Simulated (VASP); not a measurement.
# Ba2NaSnO6 (Fm-3m) in VASP: a series of runs

Aim: see how the results for Ba2NaSnO6 move with the level of theory and the settings. Levels: PBE, LDA, revPBE. Tasks: single point.

Everything below comes from runs of VASP 6.6.1. Logs are shortened: lines on timing, memory, paths and dates and some standing lists are left out, and cuts for length are marked.

## (1) The cell of the first run

It takes space group Fm-3m (No. 225, cubic). The conventional cell has a = 8.512 Å, b = 8.512 Å, c = 8.512 Å, α = 90.00°, β = 90.00°, γ = 90.00°. Ba (site symmetry -43m) has 12 O at 3.02 Å and 4 Na at 3.69 Å and 4 Sn at 3.69 Å within 4.0 Å. Within 2.5 Å of O (site symmetry 4mm) lie 1 Sn at 1.92 Å and 1 Na at 2.34 Å. Na (site symmetry m-3m) has 6 O at 2.34 Å within 3.1 Å. Sn (site symmetry m-3m) has 6 O at 1.92 Å within 2.5 Å.

## (2) Single point, PBE

The input, INCAR:

```
  PREC = Accurate
  ENCUT = 600
  EDIFF = 1E-6
  ISMEAR = -1
  SIGMA = 0.1
  LREAL = F
  LASPH = T
  NELM = 120
  ALGO = Normal
  ISIF = 2
  LWAVE = F
  LCHARG = T
  GGA = PE
  LELF = T
  LVHAR = T
  NBANDS = 50
  GGA_COMPAT = F
```

The input, KPOINTS:

```
Automatic mesh
0
Gamma
  4 4 4
```

The input, POSCAR:

```
Ba2NaSnO6
1.0
    0.0000000000      4.2557680000      4.2557680000
    4.2557680000      0.0000000000      4.2557680000
    4.2557680000      4.2557680000      0.0000000000
Ba O Na Sn
2 6 1 1
Direct
    0.2500000000      0.2500000000      0.2500000000
    0.7500000000      0.7500000000      0.7500000000
    0.7744000000      0.2256000000      0.2256000000
    0.2256000000      0.7744000000      0.2256000000
    0.2256000000      0.7744000000      0.7744000000
    0.7744000000      0.2256000000      0.7744000000
    0.2256000000      0.2256000000      0.7744000000
    0.7744000000      0.7744000000      0.2256000000
    0.5000000000      0.5000000000      0.5000000000
    0.0000000000      0.0000000000      0.0000000000
```

Potentials or basis: VASP PAW PBE potentials, release 64 (Ba_sv, O, Na_pv, Sn_d).

Started as:

```sh
$ cat potpaw_PBE.64/Ba_sv/POTCAR potpaw_PBE.64/O/POTCAR potpaw_PBE.64/Na_pv/POTCAR potpaw_PBE.64/Sn_d/POTCAR > POTCAR
$ mpirun -np 1 vasp_std > vasp.out
```

OUTCAR:

```text
PREC = Accurate
   ENCUT = 600
   EDIFF = 1E-6
   ISMEAR = -1
   LREAL = F
   LASPH = T
   NELM = 120
   ISIF = 2
   GGA = PE

 ion  position               nearest neighbor table
   1  0.250  0.250  0.250-   3 3.02   6 3.02   8 3.02   4 3.02   5 3.02   8 3.02   5 3.02   6 3.02
                             7 3.02   3 3.02   4 3.02   7 3.02  10 3.69  10 3.69  10 3.69   9 3.69
   2  0.750  0.750  0.750-   5 3.02   6 3.02   8 3.02   3 3.02   4 3.02   8 3.02   3 3.02   6 3.02
                             7 3.02   4 3.02   5 3.02   7 3.02   9 3.69  10 3.69   9 3.69  10 3.69
   3  0.774  0.226  0.226-  10 1.92   9 2.34   1 3.02   2 3.02   2 3.02   1 3.02
   4  0.226  0.774  0.226-  10 1.92   9 2.34   1 3.02   2 3.02   2 3.02   1 3.02
   5  0.226  0.774  0.774-  10 1.92   9 2.34   2 3.02   2 3.02   1 3.02   1 3.02
   6  0.774  0.226  0.774-  10 1.92   9 2.34   2 3.02   2 3.02   1 3.02   1 3.02
   7  0.226  0.226  0.774-  10 1.92   9 2.34   1 3.02   2 3.02   2 3.02   1 3.02
   8  0.774  0.774  0.226-  10 1.92   9 2.34   2 3.02   2 3.02   1 3.02   1 3.02
   9  0.500  0.500  0.500-   3 2.34   4 2.34   5 2.34   6 2.34   7 2.34   8 2.34   1 3.69   1 3.69
                             1 3.69   2 3.69   1 3.69   2 3.69   2 3.69   2 3.69
  10  0.000  0.000  0.000-   3 1.92   4 1.92   5 1.92   6 1.92   7 1.92   8 1.92   2 3.69   2 3.69
                             1 3.69   2 3.69   2 3.69   1 3.69   1 3.69   1 3.69

  LATTYP: Found a face centered cubic cell.
 ALAT       =     8.5115360000

  Lattice vectors:

 A1 = (   0.0000000000,   4.2557680000,   4.2557680000)
 A2 = (   4.2557680000,   0.0000000000,   4.2557680000)
 A3 = (   4.2557680000,   4.2557680000,   0.0000000000)

Analysis of symmetry for initial positions (statically):
=====================================================================
 Subroutine PRICEL returns:
 Original cell was already a primitive cell.

 Routine SETGRP: Setting up the symmetry group for a
 face centered cubic supercell.

 Subroutine GETGRP returns: Found 48 space group operations
 (whereof 48 operations were pure point group operations)
 out of a pool of 48 trial point group operations.

The static configuration has the point symmetry O_h .

Analysis of symmetry for dynamics (positions and initial velocities):
=====================================================================
 Subroutine PRICEL returns:
 Original cell was already a primitive cell.

 Routine SETGRP: Setting up the symmetry group for a
 face centered cubic supercell.

 Subroutine GETGRP returns: Found 48 space group operations
 (whereof 48 operations were pure point group operations)
 out of a pool of 48 trial point group operations.

The dynamic configuration has the point symmetry O_h .

 Subroutine INISYM returns: Found 48 space group operations
 (whereof 48 operations are pure point group operations),
 and found     1 'primitive' translations

----------------------------------------------------------------------------------------

                                     Primitive cell

  volume of cell :     154.1572

  direct lattice vectors                    reciprocal lattice vectors
     0.000000000  4.255768000  4.255768000    -0.117487607  0.117487607  0.117487607
     4.255768000  0.000000000  4.255768000     0.117487607 -0.117487607  0.117487607
     4.255768000  4.255768000  0.000000000     0.117487607  0.117487607 -0.117487607

  length of vectors
     6.018564824  6.018564824  6.018564824     0.203494505  0.203494505  0.203494505

  position of ions in fractional coordinates (direct lattice)
     0.250000000  0.250000000  0.250000000
     0.750000000  0.750000000  0.750000000
     0.774400000  0.225600000  0.225600000
     0.225600000  0.774400000  0.225600000
     0.225600000  0.774400000  0.774400000
     0.774400000  0.225600000  0.774400000
     0.225600000  0.225600000  0.774400000
     0.774400000  0.774400000  0.225600000
     0.500000000  0.500000000  0.500000000
     0.000000000  0.000000000  0.000000000

  ion indices of the primitive-cell ions
   primitive index   ion index
                 1           1
                 2           2
                 3           3
                 4           4
                 5           5
                 6           6
                 7           7
                 8           8
                 9           9
                10          10

----------------------------------------------------------------------------------------

 KPOINTS: Automatic mesh

Automatic generation of k-mesh.
 Grid dimensions read from file:
 generate k-points for:    4    4    4

 Generating k-lattice:

  Cartesian coordinates                     Fractional coordinates (reciprocal lattice)
    -0.029371902  0.029371902  0.029371902     0.250000000  0.000000000  0.000000000
     0.029371902 -0.029371902  0.029371902     0.000000000  0.250000000  0.000000000
     0.029371902  0.029371902 -0.029371902     0.000000000  0.000000000  0.250000000

  Length of vectors
     0.050873626  0.050873626  0.050873626

  Shift w.r.t. Gamma in fractional coordinates (k-lattice)
     0.000000000  0.000000000  0.000000000

 Subroutine IBZKPT returns following result:
 ===========================================

 Found      8 irreducible k-points:

 Following reciprocal coordinates:
            Coordinates               Weight
  0.000000  0.000000  0.000000      1.000000
  0.250000  0.000000  0.000000      8.000000
  0.500000  0.000000  0.000000      4.000000
  0.250000  0.250000  0.000000      6.000000
  0.500000  0.250000  0.000000     24.000000
 -0.250000  0.250000  0.000000     12.000000
  0.500000  0.500000  0.000000      3.000000
 -0.250000  0.500000  0.250000      6.000000
   k-points           NKPTS =      8   k-points in BZ     NKDIM =      8   number of bands    NBANDS=     50
   number of dos      NEDOS =    301   number of ions     NIONS =     10
   total plane-waves  NPLWV = 110592
   dimension x,y,z NGX =    48 NGY =   48 NGZ =   48
   dimension x,y,z NGXF=    96 NGYF=   96 NGZF=   96
   ions per type =               2   6   1   1
   NGX,Y,Z   is equivalent  to a cutoff of  13.26, 13.26, 13.26 a.u.
   NGXF,Y,Z  is equivalent  to a cutoff of  26.52, 26.52, 26.52 a.u.
 SYSTEM =  unknown system
   PREC   = accura    normal or accurate (medium, high low for compatibility)
   ISTART =      0    job   : 0-new  1-cont  2-samecut
   ICHARG =      2    charge: 1-file 2-atom 10-const
   ISPIN  =      1    spin polarized calculation?
   LNONCOLLINEAR =      F non collinear calculations
   LSORBIT =      F    spin-orbit coupling
   LASPH  =      T    aspherical Exc in radial PAW
   ENCUT  =  600.0 eV  44.10 Ry    6.64 a.u.  12.02 12.02 12.02*2*pi/ulx,y,z
   NELM   =    120;   NELMIN=  2; NELMDL= -5     # of ELM steps
   EDIFF  = 0.1E-05   stopping-criterion for ELM
   LREAL  =      F    real-space projection
   EDIFFG = 0.1E-04   stopping-criterion for IOM
   NSW    =      0    number of steps for IOM
   IBRION =     -1    ionic relax: 0-MD 1-quasi-New 2-CG
   NFREE  =      0    steps in history (QN), initial steepest desc. (CG)
   ISIF   =      2    stress and relaxation
   ISYM   =      2    0-nonsym 1-usesym 2-fastsym
   POTIM  = 0.5000    time-step for ionic-motion
   TEBEG  =    0.0;   TEEND  =   0.0 temperature during run
   PSTRESS=    0.0 pullay stress
   NELECT =      77.0000    total number of electrons
   NUPDOWN=      -1.0000    fix difference up-down
   EMIN   =  10.00;   EMAX   =-10.00  energy-range for DOS
   EFERMI =   0.00;   METHOD = LEGACY
   ISMEAR =    -1;   SIGMA  =   0.10  broadening in eV -4-tet -1-fermi 0-gaus
   EFERMI_NEDOS =   21; number of points for ismear=-14 and -15
   IALGO  =     38    algorithm
   IMIX   =      4    mixing-type and parameters
     AMIX     =   0.40;   BMIX     =  1.00
     AMIX_MAG =   1.60;   BMIX_MAG =  1.00
  volume/ion in A,a.u.               =      15.42       104.03
  Fermi-wavevector in a.u.,A,eV,Ry     =   1.298924  2.454611 22.955804  1.687204
  Thomas-Fermi vector in A             =   2.430221
   LORBIT       =      0    0 simple, 1 ext, 2 COOP (PROOUT), +10 PAW based schemes
   GGA     = PE    functional components
   LHFCALC =     F    Hartree Fock is set to
   AEXX    =    0.0000 exact exchange contribution
   IVDW    =     0    specifies the selected vdW correction
   LEPSILON=     F    determine dielectric tensor
   LRPA    =     F    only Hartree local field effects (RPA)
 non-spin polarized calculation
  energy-cutoff  :      600.00
  volume of cell :      154.16
 maximum number of plane-waves:      5168
   NGX = 25   NGY = 25   NGZ = 25

 number of electron      77.0000004 magnetization

 Free energy of the ion-electron system (eV)
  ---------------------------------------------------
  ext. energy  EPLUGINS =         0.00000000
  ---------------------------------------------------
  free energy    TOTEN  =       -53.77053358 eV

  energy without entropy =      -53.38134760  energy(sigma->0) =      -53.57594059

 E-fermi :   1.8986     XC(G=0): -10.0659

 val. band max:        1.8956209374   @ k =   0.0000   0.0000   0.0000
 cond. band min:       1.9012859407   @ k =   0.5000   0.5000   0.0000
 fundamental gap:      0.0056650034
 Fermi energy:         1.8985970785

 k-point     1 :       0.0000    0.0000    0.0000
  band No.  band energies     occupation
      1     -23.3033      2.00000
      2     -23.1989      2.00000
      3     -18.4702      2.00000
      4     -18.4702      2.00000
      5     -18.4702      2.00000
      6     -17.9502      2.00000
[... 42 lines left out ...]
     49       9.3026      0.00000
     50      11.0912      0.00000

 k-point     2 :       0.2500    0.0000    0.0000
  band No.  band energies     occupation
      1     -23.2854      2.00000
      2     -23.2117      2.00000
      3     -18.4780      2.00000
      4     -18.4780      2.00000
      5     -18.4721      2.00000
      6     -17.9408      2.00000
[... 310 lines left out ...]
 k-point     8 :      -0.2500    0.5000    0.2500
  band No.  band energies     occupation
      1     -23.2440      2.00000
      2     -23.2440      2.00000
      3     -18.4826      2.00000
      4     -18.4702      2.00000
      5     -18.4702      2.00000
      6     -17.9609      2.00000
[... 42 lines left out ...]
     49      10.3772      0.00000
     50      10.3862      0.00000

------------------------ aborting loop because EDIFF is reached ----------------------------------------

  FORCE on cell =-STRESS in cart. coord.  units (eV):
  Direction    XX          YY          ZZ          XY          YZ          ZX
  --------------------------------------------------------------------------------------
  -------------------------------------------------------------------------------------
  Total       10.9690056     10.9690056     10.9690056      0.0000000      0.0000000      0.0000000
  in kB      114.0024041    114.0024041    114.0024041      0.0000000      0.0000000      0.0000000
  external PRESSURE =     114.0024041 kB  Pullay stress =       0.0000000 kB

 VOLUME and BASIS-vectors are now :
 -----------------------------------------------------------------------------
  energy-cutoff  :      600.00
  volume of cell :      154.16
      direct lattice vectors                 reciprocal lattice vectors
     0.000000000  4.255768000  4.255768000    -0.117487607  0.117487607  0.117487607
     4.255768000  0.000000000  4.255768000     0.117487607 -0.117487607  0.117487607
     4.255768000  4.255768000  0.000000000     0.117487607  0.117487607 -0.117487607

 POSITION                                       TOTAL-FORCE (eV/Angst)
 -----------------------------------------------------------------------------------
      2.12788      2.12788      2.12788        -0.000000     -0.000000      0.000000
      6.38365      6.38365      6.38365        -0.000000     -0.000000      0.000000
      1.92020      4.25577      4.25577         3.200982     -0.000000      0.000000
      4.25577      1.92020      4.25577        -0.000000      3.200982      0.000000
      6.59133      4.25577      4.25577        -3.200982     -0.000000      0.000000
      4.25577      6.59133      4.25577        -0.000000     -3.200982      0.000000
      4.25577      4.25577      1.92020        -0.000000     -0.000000      3.200982
      4.25577      4.25577      6.59133        -0.000000     -0.000000     -3.200982
      4.25577      4.25577      4.25577        -0.000000     -0.000000      0.000000
      0.00000      0.00000      0.00000        -0.000000     -0.000000      0.000000
 -----------------------------------------------------------------------------------
    total drift:                               -0.000000     -0.000000     -0.000000

  FREE ENERGIE OF THE ION-ELECTRON SYSTEM (eV)
  ---------------------------------------------------
  free  energy   TOTEN  =       -53.7705335821 eV

  energy  without entropy=      -53.3813476026  energy(sigma->0) =      -53.57594059
```

It took 97 s on 1 thread of Intel Xeon 8481C, shared host; peak memory 0.36 GiB.

What came out:

- Free energy: -53.7705 eV
- Pressure: 11.4 GPa
- Largest force: 3.201 eV/Å
- Band gap on the k mesh: zero (an odd number of electrons rules out a gap without spin polarisation)

Forces in eV/Å, atoms in the order of the input:
```
Ba   0.000  0.000  0.000
Ba   0.000  0.000  0.000
O    3.201  0.000  0.000
O    0.000  3.201  0.000
O   -3.201  0.000  0.000
O    0.000 -3.201  0.000
O    0.000  0.000  3.201
O    0.000  0.000 -3.201
Na   0.000  0.000  0.000
Sn   0.000  0.000  0.000
```

Levels at points of the mesh, in eV from the Fermi level:
```csv
k point,band 35,band 36,band 37,band 38,band 39,band 40,band 41,band 42
"(0.00, 0.00, 0.00)",-0.36,0.00,0.00,0.19,0.19,0.19,5.05,5.05
"(0.50, 0.00, 0.00)",-0.57,-0.51,-0.51,-0.03,0.13,0.13,6.67,6.67
"(0.50, 0.50, 0.00)",-0.67,-0.67,-0.42,-0.42,0.00,0.13,6.44,6.81
```

Caveat: the cell stands under pressure; spin-orbit coupling is left out, which moves the levels of the heavy elements; an odd number of electrons without spin polarisation forces a metal; a magnetic or distorted state may lie lower.

## (3) Single point, LDA

The input, INCAR:

```
PREC = Accurate ; ENCUT = 600
EDIFF = 1E-6 ; ISMEAR = -1
SIGMA = 0.1 ; LREAL = False
LASPH = True ; NELM = 120
ALGO = Normal ; ISIF = 2
LWAVE = False ; LCHARG = True
LELF = True ; LVHAR = True
NBANDS = 50 ; GGA_COMPAT = False
```

KPOINTS is that of step 2.

POSCAR is that of step 2.

Potentials or basis: VASP PAW LDA potentials, release 64 (Ba_sv, O, Na_pv, Sn_d).

Started as:

```sh
$ cat potpaw_LDA.64/Ba_sv/POTCAR potpaw_LDA.64/O/POTCAR potpaw_LDA.64/Na_pv/POTCAR potpaw_LDA.64/Sn_d/POTCAR > POTCAR
$ mpirun -np 1 vasp_std > vasp.out
```

Run time: 93 s. Hardware: 1 thread of Intel Xeon 8481C, shared host; peak memory 0.3 GiB.

Results (log left out):

```
Free energy            : -60.5035 eV
Pressure               : 3.5 GPa
Largest force          : 2.747 eV/Å
Band gap on the k mesh : zero (an odd number of electrons rules out a gap without spin polarisation)
```

Forces on the atoms (eV/Å):
```
Ba   0.000  0.000  0.000
Ba   0.000  0.000  0.000
O    2.747  0.000  0.000
O    0.000  2.747  0.000
O   -2.747  0.000  0.000
O    0.000 -2.747  0.000
O    0.000  0.000  2.747
O    0.000  0.000 -2.747
Na   0.000  0.000  0.000
Sn   0.000  0.000  0.000
```

Levels at points of the mesh, in eV from the Fermi level:
| k point | band 35 | band 36 | band 37 | band 38 | band 39 | band 40 | band 41 | band 42 |
| --- | --- | --- | --- | --- | --- | --- | --- | --- |
| (0.00, 0.00, 0.00) | -0.36 | -0.01 | -0.01 | 0.20 | 0.20 | 0.20 | 4.93 | 4.93 |
| (0.50, 0.00, 0.00) | -0.59 | -0.52 | -0.52 | -0.03 | 0.13 | 0.13 | 6.59 | 6.59 |
| (0.50, 0.50, 0.00) | -0.68 | -0.68 | -0.43 | -0.43 | 0.00 | 0.13 | 6.36 | 6.71 |

Caveat: the cell stands under pressure; spin-orbit coupling is left out, which moves the levels of the heavy elements; an odd number of electrons without spin polarisation forces a metal; a magnetic or distorted state may lie lower.

## (4) Single point, revPBE

The input, INCAR:

```
SYSTEM = Ba2NaSnO6
PREC = Accurate
ENCUT = 600
EDIFF = 1E-6
ISMEAR = -1
SIGMA = 0.1
LREAL = .FALSE.
LASPH = .TRUE.
NELM = 120
ALGO = Normal
ISIF = 2
LWAVE = .FALSE.
LCHARG = .FALSE.
GGA = RE
NBANDS = 50
GGA_COMPAT = .FALSE.
```

The input, KPOINTS:

```
Automatic mesh
0
G
  4 4 4
  0 0 0
```

POSCAR is that of step 3.

Potentials or basis: VASP PAW PBE potentials, release 64 (Ba_sv, O, Na_pv, Sn_d).

Started as:

```sh
$ cat potpaw_PBE.64/Ba_sv/POTCAR potpaw_PBE.64/O/POTCAR potpaw_PBE.64/Na_pv/POTCAR potpaw_PBE.64/Sn_d/POTCAR > POTCAR
$ mpirun -np 1 vasp_std > vasp.out
```

Run time: 1.8 min. Hardware: 1 thread of Intel Xeon 8481C, shared host; peak memory 0.36 GiB.

Results (log left out):

```
Free energy            : -50.6975 eV
Pressure               : 14.0 GPa
Largest force          : 3.270 eV/Å
Band gap on the k mesh : zero (an odd number of electrons rules out a gap without spin polarisation)
```

Forces on the atoms (eV/Å):
```
Ba   0.000  0.000  0.000
Ba   0.000  0.000  0.000
O    3.270  0.000  0.000
O    0.000  3.270  0.000
O   -3.270  0.000  0.000
O    0.000 -3.270  0.000
O    0.000  0.000  3.270
O    0.000  0.000 -3.270
Na   0.000  0.000  0.000
Sn   0.000  0.000  0.000
```

Levels at points of the mesh, in eV from the Fermi level:
```tsv
k point	band 36	band 37	band 38	band 39	band 40	band 41
(0.00, 0.00, 0.00)	0.00	0.00	0.19	0.19	0.19	5.12
(0.50, 0.00, 0.00)	-0.51	-0.51	-0.03	0.13	0.13	6.72
(0.50, 0.50, 0.00)	-0.67	-0.42	-0.42	0.00	0.12	6.49
```

Caveat: the cell stands under pressure; the PAW data sets were made with another functional, which shifts forces and pressure a little; spin-orbit coupling is left out, which moves the levels of the heavy elements; an odd number of electrons without spin polarisation forces a metal; a magnetic or distorted state may lie lower.

## (5) Summary

| level | potentials or basis | gap on the mesh (eV) | pressure (GPa) | largest force (eV/Å) |
| --- | --- | --- | --- | --- |
| PBE | VASP PAW PBE potentials, release 64 (Ba_sv, O, Na_pv, Sn_d) | none | 11.4 | 3.20 |
| LDA | VASP PAW LDA potentials, release 64 (Ba_sv, O, Na_pv, Sn_d) | none | 3.5 | 2.75 |
| revPBE | VASP PAW PBE potentials, release 64 (Ba_sv, O, Na_pv, Sn_d) | none | 14.0 | 3.27 |

Alike in all rows: task single point; no spin polarisation; cell as given; k mesh 4 × 4 × 4; cutoff (eV) 600; smearing fermi-dirac 0.1 eV.

Caveats: the cell stands under pressure; spin-orbit coupling is left out, which moves the levels of the heavy elements; an odd number of electrons without spin polarisation forces a metal; a magnetic or distorted state may lie lower; the PAW data sets were made with another functional, which shifts forces and pressure a little (at least some runs).

Total energies depend on the potentials used, so only differences within one code and one set of settings carry meaning.
